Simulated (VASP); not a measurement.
Set up this calculation in VASP 6.6.1, as the native input.

* Task: single point
* Functional: LDA
* Potentials or basis: VASP PAW LDA potentials, release 64 (V_sv, Ru_pv)
* Cutoff: 500 eV
* k mesh: 9 × 9 × 9
* Occupations: fermi-dirac, width 0.05 eV
* Spin: collinear spin, ferromagnetic start
* Starting moments: [2.0, 2.0] μB
* Dipole correction: no
* Further INCAR settings: ALGO = Normal; EDIFF = 1e-06; NBANDS = 24

The structure of VRu lies in POSCAR:

```
VRu
1.0
    2.9900000000      0.0000000000      0.0000000000
    0.0000000000      2.9900000000      0.0000000000
    0.0000000000      0.0000000000      2.9900000000
V Ru
1 1
Direct
    0.5000000000      0.5000000000      0.5000000000
    0.0000000000      0.0000000000      0.0000000000
```

The input as run:

INCAR

```
  PREC = Accurate
  ENCUT = 500
  EDIFF = 1E-6
  ISMEAR = -1
  SIGMA = 0.05
  LREAL = False
  LASPH = True
  NELM = 200
  ALGO = Normal
  ISIF = 2
  LWAVE = False
  LCHARG = False
  ISPIN = 2
  MAGMOM = 2 2
  LORBIT = 11
  LMAXMIX = 4
  GGA = CA
  NBANDS = 24
  GGA_COMPAT = False
```

KPOINTS

```
regular mesh
0
Gamma
  9 9 9
```

Potentials or basis: VASP PAW LDA potentials, release 64 (V_sv, Ru_pv).

The run is started by

```bash
$ cat potpaw_LDA.64/V_sv/POTCAR potpaw_LDA.64/Ru_pv/POTCAR > POTCAR
$ mpirun -np 1 vasp_std > vasp.out
```

Results of the run:

```yaml
Pressure: -10.5 GPa
Net_moment: 0.00 μB per cell
Valence_electrons_inside_the_program's_atomic_spheres: V 11.63; Ru 12.73
```

Caveat: the cell stands under tension; an empty level that is flat over the whole mesh can mark a ghost state of the potentials, or a narrow d or f band; the moments typed at the start vanished in this run.

Wall time 17 s on 1 thread of Intel Xeon 8481C (shared host), peak memory 0.15 GiB.
